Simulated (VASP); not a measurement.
ZrTi2, 3 atoms in the cell. The typed cell holds 3 atoms: a = 4.704 Å, b = 4.773 Å, c = 2.904 Å, α = 90.14°, β = 89.54°, γ = 120.88°. 

- Program: VASP 6.6.1
- Task: single point
- Functional: PBEsol
- Potentials or basis: VASP PAW PBE potentials, release 64 (Zr_sv, Ti_sv)
- Cutoff: 520 eV
- k mesh: 5 × 5 × 7
- Occupations: methfessel-paxton, width 0.05 eV
- Spin: no spin polarisation
- Dipole correction: no
- Further INCAR settings: ALGO = Normal; EDIFF = 1e-06; NBANDS = 25

Potentials or basis: VASP PAW PBE potentials, release 64 (Zr_sv, Ti_sv).

The run is started by

```sh
$ cat potpaw_PBE.64/Zr_sv/POTCAR potpaw_PBE.64/Ti_sv/POTCAR > POTCAR
$ mpirun -np 1 vasp_std > vasp.out
```

Hardware: 1 thread of AMD EPYC 9R45 96-Core Processor (Zen 5) (shared host).

How long does it take, and how much memory?

It took 78 s on 1 thread of AMD EPYC 9R45 96-Core Processor (Zen 5), with other jobs on the host, peak memory 0.23 GiB. Counts: scf iterations 16, k points 88.
